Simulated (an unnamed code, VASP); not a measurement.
Cd: VASP beside the unnamed code

Contents of INCAR:

```
PREC = Accurate ; ENCUT = 600
EDIFF = 1E-6 ; ISMEAR = 0
SIGMA = 0.1 ; LREAL = False
LASPH = True ; NELM = 60
ALGO = Normal ; ISIF = 3
LWAVE = False ; LCHARG = False
GGA = PE ; IBRION = 2
NSW = 90 ; EDIFFG = -0.02
```

The input KPOINTS:

```
Automatic mesh
0
Gamma
  12 12 12
```

The input POSCAR:

```
Cd
1.0
    1.6080291515      0.9283960635      2.4492874100
   -1.6080291515      0.9283960635      2.4492874100
    0.0000000000     -1.8567921270      2.4492874100
Cd
1
Direct
    0.0000000000      0.0000000000      0.0000000000
```

Input for the unnamed code:

```yaml
crystal:
  lattice:
    - [1.6080291515, 0.9283960635, 2.44928741]
    - [-1.6080291515, 0.9283960635, 2.44928741]
    - [0.0, -1.856792127, 2.44928741]
  atoms:
    - { symbol: Cd, position: [0.0, 0.0, 0.0] }
basis:
  ecutwfc: 420
kpoints:
  mp_grid: { grid: [12, 12, 12] }
hamiltonian:
  xc: pbe
scf:
  occupations: { method: gaussian, width: 0.1 }
output:
  forces: true
  stress: true
  eigenvalues: true
relax:
  adjacent_minimum: "off"
  f_tol: 0.02
  max_steps: 70
  cell: { stress_tol: 0.1 }
```

Alike in both runs: task relaxation of cell and atoms; functional PBE; k mesh 12 × 12 × 12; occupations gaussian, width 0.1 eV; no spin polarisation.

```csv
,VASP,unnamed code
version,VASP 6.6.1,unnamed code
potentials or method,"VASP PAW PBE potentials, release 64 (Cd)","scalar-relativistic, plane waves, PAW"
plane-wave cutoff (eV),600,420
valence electrons in the cell,12,20
```

The unnamed code gave:

* gap on the k mesh at the Fermi level, each at its own relaxed structure (eV): none
* relaxed volume (Å³/atom): 23.07
* relaxed length of the cell vector where the two differ most in proportion (Å): 3.073

Problem. Which values does VASP return?

Solution. gap on the k mesh at the Fermi level, each at its own relaxed structure (eV): none; relaxed volume (Å³/atom): 23.21; relaxed length of the cell vector where the two differ most in proportion (Å): 3.078.

A gap of «none» marks a metal or a gap that the smearing closes. VASP's potentials hold 12 valence electrons a cell and the unnamed code's 20, so a difference there can come from the potentials and not from the codes.

Wall times: PBE cell relaxation in the unnamed code, 7.9 s on 2 threads of Arm Neoverse V2. Each time covers all that its run computed. The hosts were shared, so the times are rough. The unnamed code was a development build.
